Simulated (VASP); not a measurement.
Wanted: the native input for a VASP 6.6.1 run.

```yaml
Task: single point
Functional: PBE
Potentials_or_basis: VASP PAW PBE potentials, release 64 (Re)
Cutoff: 520 eV
k_mesh: 14 × 14 × 1
Occupations: fermi-dirac, width 0.05 eV
Spin: no spin polarisation
Dipole_correction: yes
Further_INCAR_settings: ALGO = Normal; EDIFF = 1e-06; NBANDS = 22; NELMDL = -8
```

The structure of Re lies in POSCAR:

```
Re
1.0
    2.7751003077      0.0000000000      0.0000000000
   -1.3875501538      2.4033073645      0.0000000000
    0.0000000000      0.0000000000     22.7256000000
Re
4
Direct
    0.8333333333      0.1666666667      0.3562110990
    0.1666666667      0.8333333333      0.4485193144
    0.8333333333      0.1666666667      0.5514806858
    0.1666666667      0.8333333333      0.6437889007
```

The input as run:

INCAR

```
PREC = Accurate ; ENCUT = 520
EDIFF = 1E-6 ; ISMEAR = -1
SIGMA = 0.05 ; LREAL = F
LASPH = T ; NELM = 120
ALGO = Normal ; ISIF = 2
LWAVE = F ; LCHARG = F
LDIPOL = T ; IDIPOL = 3
DIPOL = 0.5 0.5 0.500 ; GGA = PE
NBANDS = 22 ; GGA_COMPAT = F
NELMDL = -8
```

KPOINTS

```
Automatic mesh
0
Gamma
  14 14 1
```

Potentials or basis: VASP PAW PBE potentials, release 64 (Re).

The run is started by

```console
$ cat potpaw_PBE.64/Re/POTCAR > POTCAR
$ mpirun -np 1 vasp_std > vasp.out
```

Results of the run:

```
Largest force          : 0.074 eV/Å
Band gap on the k mesh : zero (bands 14 and 15 overlap by 2.96 eV)
```

Caveat: spin-orbit coupling is left out, which moves the levels of the heavy elements.

It took 6.1 min on 1 thread of Intel Xeon 8481C (shared host), peak memory 0.33 GiB.
